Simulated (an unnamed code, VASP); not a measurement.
# Two plane-wave programs on NbB2P3

```
Nb B P
1.0
     5.66662    0.00000    0.00000
    -2.83331    4.90743    0.00000
     0.00000    0.00000    3.08837
Nb B P
1 2 3
Direct
  0.00000 0.00000 0.00000
  0.33333 0.66667 0.00000
  0.66667 0.33333 0.00000
  0.50000 0.00000 0.50000
  0.50000 0.50000 0.50000
  0.00000 0.50000 0.50000
```

Change from the starting cell: species swapped into the PrB2Ru3 type (P6/mmm, No. 191).

Alike in both runs: task relaxation of cell and atoms; functional PBE; k mesh 6 × 6 × 6; occupations gaussian, width 0.1 eV; no spin polarisation.

|  | VASP | unnamed code |
| --- | --- | --- |
| version | VASP 6.6.1 | unnamed code |
| potentials or method | VASP PAW PBE potentials, release 64 (Nb_sv, B, P) | scalar-relativistic, plane waves, PAW |
| plane-wave cutoff (eV) | 600 | 420 |
| valence electrons in the cell | 34 | 34 |

|  | VASP | unnamed code | unnamed code less VASP |
| --- | --- | --- | --- |
| gap on the k mesh at the Fermi level, each at its own relaxed structure (eV) | none | none | - |
| relaxed volume (Å³/atom) | 11.74 | 11.79 | +0.045 |
| relaxed length of the cell vector where the two differ most in proportion (Å) | 5.248 | 5.260 | +0.0115 |

A gap of «none» marks a metal or a gap that the smearing closes.

Noted on VASP's run: the volume moved by over 15 %.

Time and hardware:

- unnamed code: 20 s of wall time on 1 thread of an Intel Xeon Platinum 8375C (Ice Lake), started by `dft run input.yaml --threads 1 --pin off --max-ram 2048MiB --backend cpu --events-out ev --progress --plain --runs-dir out`.

Each run was timed once on a shared host, so it is rough. The unnamed code's time covers its whole relaxation, of 7 steps. The unnamed code was a development build. These times show the scale of the cost.
